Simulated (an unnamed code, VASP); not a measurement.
## One calculation of Li2Ru, two programs

```
CELL_PARAMETERS angstrom
3.03657 0.00000 0.00000
-1.51828 2.62974 0.00000
0.00000 0.00000 6.97331
ATOMIC_POSITIONS crystal
Li 0.66667 0.33333 0.67580
Li 0.33333 0.66667 0.32420
Ru 0.00000 0.00000 0.00000
```

Alike in both runs: task relaxation of cell and atoms; functional PBE; k mesh 6 × 6 × 4; occupations gaussian, width 0.1 eV; no spin polarisation.

```csv
,VASP,unnamed code
version,VASP 6.6.1,unnamed code
potentials or method,"VASP PAW PBE potentials, release 64 (Li_sv, Ru_pv), cutoff 600 eV","scalar-relativistic, plane waves, PAW"
valence electrons in the cell,20,22
```

```csv
,VASP,unnamed code,unnamed code less VASP
"gap on the k mesh at the Fermi level, each at its own relaxed structure (eV)",none,none,-
relaxed volume (Å³/atom),14.47,14.58,+0.102
relaxed cell length with the largest relative difference (Å),7.066,7.106,+0.0398
```

A gap of «none» marks a metal or a gap that the smearing closes. VASP's potentials hold 20 valence electrons a cell and the unnamed code's 22, so a difference there can come from the potentials and not from the codes.

The k mesh is coarse, so the values compare programs but aren't converged. Noted on VASP's run: the cutoff is short for stress, so the pressure is rough; the volume moved by over 15 %.

Cost of the runs:

|  | VASP | unnamed code |
| --- | --- | --- |
| wall time | not given | 4.4 s |
| run on | 1 core | 1 thread |
| processor | Intel Xeon Platinum 8375C (Ice Lake) | Intel Xeon 6975P-C (Granite Rapids) |
| launch command | `mpirun -np 1 vasp_std > vasp.out` | `dft run input.yaml --threads 1 --pin off --max-ram 2048MiB --backend cpu --events-out ev --progress --plain --runs-dir out` |

Each run was timed once on a shared host, so it is rough. The unnamed code's time covers its whole relaxation, of 6 steps. The unnamed code was a development build.
